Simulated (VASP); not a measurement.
# AcC (F-43m) in VASP: a series of runs, part 2 of 2

VASP 6.6.1. Earlier steps stand in the parts before.

## (4) Single point, PBE (27.35 Å³/atom)

This run uses another cell than the first one, of 27.35 Å³/atom.

The input, INCAR:

```
  ALGO = Fast
  EDIFF = 1E-6
  ENCUT = 520
  GGA = PE
  ISIF = 2
  ISMEAR = 0
  LASPH = T
  LCHARG = T
  LELF = T
  LREAL = F
  LVHAR = T
  LWAVE = F
  NBANDS = 14
  NELM = 100
  PREC = Accurate
  SIGMA = 0.05
```

The input, KPOINTS:

```
k-points
0
Gamma
  6 6 6
```

The input, POSCAR:

```
AcC
1.0
    0.0000000000      3.0130776394      3.0130776394
    3.0130776394      0.0000000000      3.0130776394
    3.0130776394      3.0130776394      0.0000000000
Ac C
1 1
Direct
    0.0000000000      0.0000000000      0.0000000000
    0.2500000000      0.2500000000      0.2500000000
```

Potentials or basis: VASP PAW PBE potentials, release 64 (Ac, C).

On the command line:

```console
> cat potpaw_PBE.64/Ac/POTCAR potpaw_PBE.64/C/POTCAR > POTCAR
> mpirun -np 1 vasp_std > vasp.out
```

OUTCAR:

```text
EDIFF = 1E-6
   ENCUT = 520
   GGA = PE
   ISIF = 2
   ISMEAR = 0
   LASPH = T
   LREAL = F
   NELM = 100
   PREC = Accurate

 ion  position               nearest neighbor table
   1  0.000  0.000  0.000-   2 2.61   2 2.61   2 2.61   2 2.61
   2  0.250  0.250  0.250-   1 2.61   1 2.61   1 2.61   1 2.61

  LATTYP: Found a face centered cubic cell.
 ALAT       =     6.0261552788

  Lattice vectors:

 A1 = (   0.0000000000,   3.0130776394,   3.0130776394)
 A2 = (   3.0130776394,   0.0000000000,   3.0130776394)
 A3 = (   3.0130776394,   3.0130776394,   0.0000000000)

Analysis of symmetry for initial positions (statically):
=====================================================================
 Subroutine PRICEL returns:
 Original cell was already a primitive cell.

 Routine SETGRP: Setting up the symmetry group for a
 face centered cubic supercell.

 Subroutine GETGRP returns: Found 24 space group operations
 (whereof 24 operations were pure point group operations)
 out of a pool of 48 trial point group operations.

The static configuration has the point symmetry T_d .

Analysis of symmetry for dynamics (positions and initial velocities):
=====================================================================
 Subroutine PRICEL returns:
 Original cell was already a primitive cell.

 Routine SETGRP: Setting up the symmetry group for a
 face centered cubic supercell.

 Subroutine GETGRP returns: Found 24 space group operations
 (whereof 24 operations were pure point group operations)
 out of a pool of 48 trial point group operations.

The dynamic configuration has the point symmetry T_d .

 Subroutine INISYM returns: Found 24 space group operations
 (whereof 24 operations are pure point group operations),
 and found     1 'primitive' translations

----------------------------------------------------------------------------------------

                                     Primitive cell

  volume of cell :      54.7093

  direct lattice vectors                    reciprocal lattice vectors
     0.000000000  3.013077639  3.013077639    -0.165943285  0.165943285  0.165943285
     3.013077639  0.000000000  3.013077639     0.165943285 -0.165943285  0.165943285
     3.013077639  3.013077639  0.000000000     0.165943285  0.165943285 -0.165943285

  length of vectors
     4.261135262  4.261135262  4.261135262     0.287422200  0.287422200  0.287422200

  position of ions in fractional coordinates (direct lattice)
     0.000000000  0.000000000  0.000000000
     0.250000000  0.250000000  0.250000000

  ion indices of the primitive-cell ions
   primitive index   ion index
                 1           1
                 2           2

----------------------------------------------------------------------------------------

 KPOINTS: k-points

Automatic generation of k-mesh.
 Grid dimensions read from file:
 generate k-points for:    6    6    6

 Generating k-lattice:

  Cartesian coordinates                     Fractional coordinates (reciprocal lattice)
    -0.027657214  0.027657214  0.027657214     0.166666667  0.000000000  0.000000000
     0.027657214 -0.027657214  0.027657214     0.000000000  0.166666667  0.000000000
[... 30 lines left out ...]
 -0.333333  0.500000  0.166667     12.000000
   k-points           NKPTS =     16   k-points in BZ     NKDIM =     16   number of bands    NBANDS=     14
   number of dos      NEDOS =    301   number of ions     NIONS =      2
   total plane-waves  NPLWV =  32768
   dimension x,y,z NGX =    32 NGY =   32 NGZ =   32
   dimension x,y,z NGXF=    64 NGYF=   64 NGZF=   64
   ions per type =               1   1
   NGX,Y,Z   is equivalent  to a cutoff of  12.48, 12.48, 12.48 a.u.
   NGXF,Y,Z  is equivalent  to a cutoff of  24.97, 24.97, 24.97 a.u.
 SYSTEM =  unknown system
   PREC   = accura    normal or accurate (medium, high low for compatibility)
   ISTART =      0    job   : 0-new  1-cont  2-samecut
   ICHARG =      2    charge: 1-file 2-atom 10-const
   ISPIN  =      1    spin polarized calculation?
   LNONCOLLINEAR =      F non collinear calculations
   LSORBIT =      F    spin-orbit coupling
   LASPH  =      T    aspherical Exc in radial PAW
   ENCUT  =  520.0 eV  38.22 Ry    6.18 a.u.   7.92  7.92  7.92*2*pi/ulx,y,z
   NELM   =    100;   NELMIN=  2; NELMDL= -5     # of ELM steps
   EDIFF  = 0.1E-05   stopping-criterion for ELM
   LREAL  =      F    real-space projection
   EDIFFG = 0.1E-04   stopping-criterion for IOM
   NSW    =      0    number of steps for IOM
   IBRION =     -1    ionic relax: 0-MD 1-quasi-New 2-CG
   NFREE  =      0    steps in history (QN), initial steepest desc. (CG)
   ISIF   =      2    stress and relaxation
   ISYM   =      2    0-nonsym 1-usesym 2-fastsym
   POTIM  = 0.5000    time-step for ionic-motion
   TEBEG  =    0.0;   TEEND  =   0.0 temperature during run
   PSTRESS=    0.0 pullay stress
   NELECT =      15.0000    total number of electrons
   NUPDOWN=      -1.0000    fix difference up-down
   EMIN   =  10.00;   EMAX   =-10.00  energy-range for DOS
   EFERMI =   0.00;   METHOD = LEGACY
   ISMEAR =     0;   SIGMA  =   0.05  broadening in eV -4-tet -1-fermi 0-gaus
   EFERMI_NEDOS =   21; number of points for ismear=-14 and -15
   IALGO  =     68    algorithm
   IMIX   =      4    mixing-type and parameters
     AMIX     =   0.40;   BMIX     =  1.00
     AMIX_MAG =   1.60;   BMIX_MAG =  1.00
  volume/ion in A,a.u.               =      27.35       184.60
  Fermi-wavevector in a.u.,A,eV,Ry     =   1.063535  2.009789 15.389627  1.131106
  Thomas-Fermi vector in A             =   2.199023
   LORBIT       =      0    0 simple, 1 ext, 2 COOP (PROOUT), +10 PAW based schemes
   GGA     = PE    functional components
   LHFCALC =     F    Hartree Fock is set to
   AEXX    =    0.0000 exact exchange contribution
   IVDW    =     0    specifies the selected vdW correction
   LEPSILON=     F    determine dielectric tensor
   LRPA    =     F    only Hartree local field effects (RPA)
 non-spin polarized calculation
 RMM-DIIS sequential band-by-band and
 Gauss-broadening in eV      SIGMA  =   0.05
  energy-cutoff  :      520.00
  volume of cell :       54.71
 maximum number of plane-waves:      1488
   NGX = 15   NGY = 15   NGZ = 15

 number of electron      15.0000000 magnetization

 Free energy of the ion-electron system (eV)
  ---------------------------------------------------
  ext. energy  EPLUGINS =         0.00000000
  ---------------------------------------------------
  free energy    TOTEN  =       -11.89599990 eV

  energy without entropy =      -11.89195852  energy(sigma->0) =      -11.89397921

 E-fermi :   4.4025     XC(G=0):  -9.2986

 val. band max:        4.3877083376   @ k =   0.5000   0.3333   0.1667
 cond. band min:       4.4340320250   @ k =   0.3333   0.3333   0.0000
 fundamental gap:      0.0463236875
 Fermi energy:         4.4025269583

 k-point     1 :       0.0000    0.0000    0.0000
  band No.  band energies     occupation
      1     -29.3565      2.00000
      2      -8.9097      2.00000
      3      -8.9097      2.00000
      4      -8.9097      2.00000
      5      -4.2604      2.00000
      6       3.1065      2.00000
      7       3.1065      2.00000
      8       3.1065      2.00000
      9       5.2761      0.00000
     10       9.1850      0.00000
     11       9.1850      0.00000
     12       9.6063      0.00000
     13       9.6063      0.00000
     14       9.6063      0.00000
[... 241 lines left out ...]
      1     -29.2913      2.00000
      2     -10.0250      2.00000
      3      -9.4385      2.00000
      4      -9.2966      2.00000
      5      -2.5961      2.00000
      6       2.7805      2.00000
      7       4.2324      2.00000
      8       4.8408      0.00000
      9       6.5221      0.00000
     10       8.1103      0.00000
     11       9.9436      0.00000
     12       9.9588      0.00000
     13      11.1551      0.00000
     14      11.4910      0.00000

------------------------ aborting loop because EDIFF is reached ----------------------------------------

  FORCE on cell =-STRESS in cart. coord.  units (eV):
  Direction    XX          YY          ZZ          XY          YZ          ZX
  --------------------------------------------------------------------------------------
  -------------------------------------------------------------------------------------
  Total       -0.0288685     -0.0288685     -0.0288685     -0.0000000      0.0000000      0.0000000
  in kB       -0.8454223     -0.8454223     -0.8454223     -0.0000000      0.0000000      0.0000000
  external PRESSURE =      -0.8454223 kB  Pullay stress =       0.0000000 kB

 VOLUME and BASIS-vectors are now :
 -----------------------------------------------------------------------------
  energy-cutoff  :      520.00
  volume of cell :       54.71
      direct lattice vectors                 reciprocal lattice vectors
     0.000000000  3.013077639  3.013077639    -0.165943285  0.165943285  0.165943285
     3.013077639  0.000000000  3.013077639     0.165943285 -0.165943285  0.165943285
     3.013077639  3.013077639  0.000000000     0.165943285  0.165943285 -0.165943285

 POSITION                                       TOTAL-FORCE (eV/Angst)
 -----------------------------------------------------------------------------------
      0.00000      0.00000      0.00000         0.000000     -0.000000      0.000000
      1.50654      1.50654      1.50654        -0.000000      0.000000     -0.000000
 -----------------------------------------------------------------------------------
    total drift:                                0.000000      0.000000      0.000000

  FREE ENERGIE OF THE ION-ELECTRON SYSTEM (eV)
  ---------------------------------------------------
  free  energy   TOTEN  =       -11.8959998971 eV

  energy  without entropy=      -11.8919585217  energy(sigma->0) =      -11.89397921
```

OSZICAR:

```text
N       E                     dE             d eps       ncg     rms          rms(c)
DAV:   1     0.122256883670E+03    0.12226E+03   -0.57841E+03   448   0.934E+02
DAV:   2     0.363490100078E+00   -0.12189E+03   -0.11669E+03   488   0.234E+02
DAV:   3    -0.136845899218E+02   -0.14048E+02   -0.13649E+02   816   0.817E+01
[... 18 lines left out ...]
RMM:  22    -0.118959928452E+02   -0.50007E-05   -0.51972E-05   569   0.265E-02    0.800E-03
RMM:  23    -0.118959960257E+02   -0.31805E-05   -0.32448E-05   541   0.216E-02    0.856E-03
RMM:  24    -0.118959982445E+02   -0.22188E-05   -0.22106E-05   515   0.167E-02    0.102E-02
RMM:  25    -0.118959996362E+02   -0.13918E-05   -0.14691E-05   497   0.138E-02    0.103E-02
RMM:  26    -0.118959998971E+02   -0.26089E-06   -0.90518E-06   504   0.136E-02
   1 F= -.11896000E+02 E0= -.11893979E+02  d E =-.404138E-02
```

stdout:

```text
POSCAR found type information on POSCAR AcC
 POSCAR found :  2 types and       2 ions
 scaLAPACK will be used
 LDA part: xc-table for (Slater+PW92), standard interpolation
 POSCAR, INCAR and KPOINTS ok, starting setup
 FFT: planning ... GRIDC
 FFT: planning ... GRID_SOFT
 FFT: planning ... GRID
 WAVECAR not read
 entering main loop
WARNING in EDDRMM: call to ZHEGV failed, returncode =   8  4      8
```

Wall time 37 s (1 thread of Intel Xeon Platinum 8488C (Sapphire Rapids), shared host); peak memory 0.19 GiB.

Results:

| Item | Value |
| --- | --- |
| Free energy | -11.8960 eV |
| Pressure | -0.1 GPa |
| Band gap on the k mesh | zero (an odd number of electrons rules out a gap without spin polarisation) |

Levels at points of the mesh, in eV from the Fermi level:
```csv
k point,band 4,band 5,band 6,band 7,band 8,band 9,band 10,band 11,band 12,band 13
"(0.00, 0.00, 0.00)",-13.31,-8.66,-1.30,-1.30,-1.30,0.87,4.78,4.78,5.20,5.20
"(0.50, 0.00, 0.00)",-13.46,-7.56,-0.76,-0.76,-0.38,2.79,4.31,4.55,4.55,6.22
"(0.50, 0.50, 0.00)",-13.69,-7.12,-2.26,0.64,0.64,2.09,3.85,6.05,6.05,6.06
```

Caveat: spin-orbit coupling is left out, which moves the levels of the heavy elements; an odd number of electrons without spin polarisation forces a metal; a magnetic or distorted state may lie lower.

## (5) Overview

```tsv
cell	gap on the mesh (eV)	pressure (GPa)
a = 4.374 Å, angles 60.0°, 2 atoms	none	-4.1
a = 4.334 Å, angles 60.0°, 2 atoms	none	-2.8
a = 4.261 Å, angles 60.0°, 2 atoms	none	-0.1
```

Alike in all rows: task single point; level PBE; potentials or basis VASP PAW PBE potentials, release 64 (Ac, C); no spin polarisation; k mesh 6 × 6 × 6; cutoff (eV) 520; smearing gaussian 0.05 eV.

Caveats: spin-orbit coupling is left out, which moves the levels of the heavy elements; an odd number of electrons without spin polarisation forces a metal; a magnetic or distorted state may lie lower; the cell stands under tension (at least some runs).

Absolute energies hang on the potentials; compare differences alone.

The gap in the log of VASP goes by the Fermi energy; the results here count the filled bands.